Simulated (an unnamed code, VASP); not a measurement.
One calculation of HfO2, two programs

```xyz
3
Lattice="0.0000 2.4778 2.4778 2.4778 0.0000 2.4778 2.4778 2.4778 0.0000" Properties=species:S:1:pos:R:3 pbc="T T T"
Hf    0.0000    0.0000    0.0000
O     1.2389    1.2389    1.2389
O     3.7166    3.7166    3.7166
```

Alike in both runs: task relaxation of the atoms; functional r2SCAN; k mesh 10 × 10 × 10; occupations fermi-dirac, width 0.02 eV; no spin polarisation.

|  | VASP | unnamed code |
| --- | --- | --- |
| version | VASP 6.6.1 | unnamed code |
| potentials or method | VASP PAW PBE potentials, release 64 (Hf_pv, O) | PAW plane waves |
| plane-wave cutoff (eV) | 520 | 500 |
| valence electrons in the cell | 22 | 38 |

The unnamed code gave:

| Item | Value |
| --- | --- |
| gap on the k mesh at the Fermi level, each at its own relaxed structure (eV) | 4.47 |

Q: What did VASP give for the same quantities?

A: gap on the k mesh at the Fermi level, each at its own relaxed structure (eV): 4.50.

VASP's potentials were made for PBE, not for r2SCAN. VASP's potentials hold 22 valence electrons a cell and the unnamed code's 38, so a difference there can come from the potentials and not from the codes. The unnamed code's warnings: stress scf threshold loose.

Neither program's run includes spin-orbit coupling. Noted on VASP's run: the relaxation stopped at its first step, so nothing moved.

Run times:

|  | VASP | unnamed code |
| --- | --- | --- |
| wall time | not given | 3.4 s |
| run on | 1 core | 2 threads |
| processor | Intel Xeon Platinum 8488C (Sapphire Rapids) | Intel Xeon 6975P-C (Granite Rapids) |
| launch command | `mpirun -np 1 vasp_std > vasp.out` | `dft run input.yaml --threads 2 --pin off --max-ram 5120MiB --backend cpu --events-out ev --progress --plain --runs-dir out` |

Each time is that of a single run on a host shared with other jobs, which can slow it. The unnamed code's time covers its whole relaxation. The unnamed code was a development build. These times show the scale of the cost.
